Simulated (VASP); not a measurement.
Tm3F:

```
Tm F
1.0
     0.00000    3.48852    3.48852
     3.48852    0.00000    3.48852
     3.48852    3.48852    0.00000
Tm F
3 1
Direct
  0.25000 0.25000 0.25000
  0.75000 0.75000 0.75000
  0.00000 0.00000 0.00000
  0.50000 0.50000 0.50000
```

The cell was generated, and may not be a known phase.

* Program: VASP 6.6.1
* Task: relaxation of cell and atoms
* Functional: PBE
* Potentials or basis: VASP PAW PBE potentials, release 64 (Tm_3, F), 4f in core
* Cutoff: 600 eV
* k mesh: 4 × 4 × 4
* Occupations: gaussian, width 0.1 eV
* Spin: no spin polarisation

At the start: pressure 11.5 GPa; volume 21.23 Å³/atom.

Problem. How do energy, volume and symmetry change on relaxing?

Solution. Over 3 steps the energy falls by 160.3 meV/atom and the volume is 26.52 Å³/atom (+24.9 %); space group Fm-3m (No. 225, to 0.1 Å) before and after.

The path:
| step | energy change (eV) | largest force (eV/Å) | pressure (GPa) | volume (Å³) |
| --- | --- | --- | --- | --- |
| 1 | 0.0000 | 0.0000 | 11.46 | 84.91 |
| 2 | -0.6402 | 0.0000 | 0.34 | 104.97 |
| 3 | -0.6412 | 0.0000 | -0.04 | 106.06 |

Final structure:
```
Tm F
1.0
     0.00000    3.75701    3.75701
     3.75701    0.00000    3.75701
     3.75701    3.75701    0.00000
Tm F
3 1
Direct
  0.25000 0.25000 0.25000
  0.75000 0.75000 0.75000
  0.00000 0.00000 0.00000
  0.50000 0.50000 0.50000
```

Caveat: the k points lie up to 0.36 Å⁻¹ apart in the final cell, too coarse for converged energies and pressures of a metal; the volume moved by over 15 % at a fixed basis, so the end points are rough; the run has no spin polarisation.

The PBE cell relaxation behind this (4 atoms in its input) took 52 s on one MPI rank of Intel Xeon 6975P-C (Granite Rapids). Command: `mpirun -np 1 vasp_std > vasp.out`. The host was shared, so the time is rough.
